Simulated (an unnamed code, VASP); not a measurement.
# BN in VASP and in the unnamed code

INCAR

```
SYSTEM = BN
ALGO = Normal ; DIPOL = 0.5 0.5 0.257
EDIFF = 1E-6 ; ENCUT = 520
GGA = PE ; GGA_COMPAT = .FALSE.
IDIPOL = 3 ; ISIF = 2
ISMEAR = 0 ; IVDW = 12
LASPH = .TRUE. ; LCHARG = .FALSE.
LDIPOL = .TRUE. ; LREAL = .FALSE.
LWAVE = .FALSE. ; NBANDS = 11
NELM = 120 ; NELMDL = -8
PREC = Accurate ; SIGMA = 0.05
```

KPOINTS

```
k-points
0
G
  12 12 1
  0 0 0
```

POSCAR

```
BN
1.0
    2.5081782805      0.0000000000      0.0000000000
   -1.2540891402      2.1721461081      0.0000000000
    0.0000000000      0.0000000000     17.5000000000
B N
1 1
Direct
    0.3333333333      0.6666666667      0.2571428571
    0.6666666667      0.3333333333      0.2571428571
```

Input for the unnamed code:

```yaml
crystal:
  lattice:
    - [2.5081782805, 0.0, 0.0]
    - [-1.2540891402, 2.1721461081, 0.0]
    - [0.0, 0.0, 17.5]
  atoms:
    - { symbol: B, position: [0.3333333333, 0.6666666667, 0.2571428571] }
    - { symbol: "N", position: [0.6666666667, 0.3333333333, 0.2571428571] }
basis:
  ecutwfc: 420
kpoints:
  mp_grid: { grid: [12, 12, 1] }
hamiltonian:
  xc: pbe
  pseudopotentials: { kind: paw, paw: { folder: soft_1 } }
  dispersion: d3bj
scf:
  occupations: { method: gaussian, width: 0.05 }
output:
  forces: true
  eigenvalues: true
efield:
  axis: 3
  dipole_correction: true
  ramp_width: 0.04
```

Alike in both runs: task single point; functional PBE; dispersion D3(BJ); k mesh 12 × 12 × 1; occupations gaussian, width 0.05 eV; no spin polarisation.

```csv
,VASP,unnamed code
version,VASP 6.6.1,unnamed code
potentials or method,"VASP PAW PBE potentials, release 64 (B, N), cutoff 520 eV","scalar-relativistic, plane waves, PAW"
valence electrons in the cell,8,8
```

```tsv
	VASP	unnamed code	unnamed code less VASP
gap on the k mesh at the Fermi level (eV)	4.67	4.67	-0.001
least direct gap on the mesh (eV)	4.67	4.67	-0.001
```

Time and hardware:

- unnamed code: 2.7 s of wall time on 1 thread of an Arm Neoverse V1, started by `dft run input.yaml --threads 1 --pin off --max-ram 3072MiB --backend cpu --events-out ev --progress --plain --runs-dir out`.

Each run was timed once on a shared host, so it is rough. A time includes anything else that the run computed. The unnamed code was a development build. These times show the scale of the cost.
